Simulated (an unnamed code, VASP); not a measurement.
**SnO2: VASP beside the unnamed code**

```
Sn O
1.0
     1.48773    0.85894    4.41655
    -1.48773    0.85894    4.41655
     0.00000   -1.71788    4.41655
Sn O
1 2
Direct
  0.50000 0.50000 0.50000
  0.23717 0.23717 0.23717
  0.76283 0.76283 0.76283
```

Change from the starting cell: strain -0.080 along x and y, -0.080 along z, atoms carried along.

Alike in both runs: task single point; functional PBE; dispersion D3(BJ); k mesh 12 × 12 × 12; occupations gaussian, width 0.05 eV; no spin polarisation.

|  | VASP | unnamed code |
| --- | --- | --- |
| version | VASP 6.6.1 | unnamed code |
| potentials or method | VASP PAW PBE potentials, release 64 (Sn_d, O) | scalar-relativistic, plane waves, PAW |
| plane-wave cutoff (eV) | 520 | 420 |
| valence electrons in the cell | 26 | 26 |

```csv
,VASP,unnamed code,unnamed code less VASP
gap on the k mesh at the Fermi level (eV),3.89,3.91,+0.015
least direct gap on the mesh (eV),4.38,4.39,+0.004
pressure (GPa),60.2,59.0,-1.16
"traceless stress, the component that is largest in VASP (GPa)",-26.13,-25.39,+0.737
rms of the force components (eV/Å),1.844,1.803,-0.0403
```

Atom by atom the forces differ by 0.040 eV/Å (rms over components). Both programs put the cell under a high pressure, so it lies far from rest at this level.

Noted on VASP's run: the cell as given lies far from equilibrium.

Time and hardware:

|  | VASP | unnamed code |
| --- | --- | --- |
| wall time | not given | 7.3 s |
| run on | 1 core | 1 thread |
| processor | Intel Xeon Platinum 8259CL (Skylake/Cascade Lake) | not recorded |
| launch command | `mpirun -np 1 vasp_std > vasp.out` | `dft run input.yaml --threads 1 --pin off --max-ram 1228MiB --backend cpu --events-out ev --progress --plain --runs-dir out` |

Each run was timed once on a shared host, so it is rough. A run may also have computed things that aren't shown. The unnamed code was a development build.
